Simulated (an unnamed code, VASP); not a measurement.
## Hf5F: VASP beside the unnamed code

```xyz
6
Lattice="3.1177 0.0000 0.0000 0.0000 3.1177 0.0000 0.0000 0.0000 12.5585" Properties=species:S:1:pos:R:3 pbc="T T T"
Hf    1.5588    1.5588    3.9389
Hf    1.5588    1.5588    8.6196
Hf    0.0000    0.0000    1.8027
Hf    0.0000    0.0000   10.7557
Hf    0.0000    0.0000    6.2792
F     1.5588    1.5588    0.0000
```

Change from the starting cell: species swapped into the Hf5Pb type (P4/mmm, No. 123).

Alike in both runs: functional PBE; k mesh 12 × 12 × 4; occupations gaussian, width 0.1 eV; no spin polarisation.

The unnamed code relaxed the structure, and its values are those at the end. VASP's run is a single point on that final structure, the one shown.

```csv
,VASP,unnamed code
version,VASP 6.6.1,unnamed code
potentials or method,"VASP PAW PBE potentials, release 64 (Hf_pv, F)","scalar-relativistic, plane waves, PAW"
plane-wave cutoff (eV),520,420
valence electrons in the cell,57,137
```

The unnamed code gave:

```
gap on the k mesh at the Fermi level (eV) : none
pressure (GPa)                            : 0.0
rms of the force components (eV/Å)        : 0.003
```

Question: Estimate VASP's values.

Answer: gap on the k mesh at the Fermi level (eV): none; pressure (GPa): -0.6; rms of the force components (eV/Å): 0.009.

A gap of «none» marks a metal or a gap that the smearing closes. VASP's potentials hold 57 valence electrons a cell and the unnamed code's 137, so a difference there can come from the potentials and not from the codes.

Spin-orbit coupling is off throughout.

Time and hardware:

- unnamed code: 6.6 min of wall time on 1 thread of an Arm Neoverse V1, started by `dft run input.yaml --threads 1 --pin off --max-ram 2560MiB --backend cpu --events-out ev --progress --plain --runs-dir out`.

Each time is that of a single run on a host shared with other jobs, which can slow it. The unnamed code's time covers its whole relaxation, of 6 steps. The unnamed code was a development build. These times show the scale of the cost.
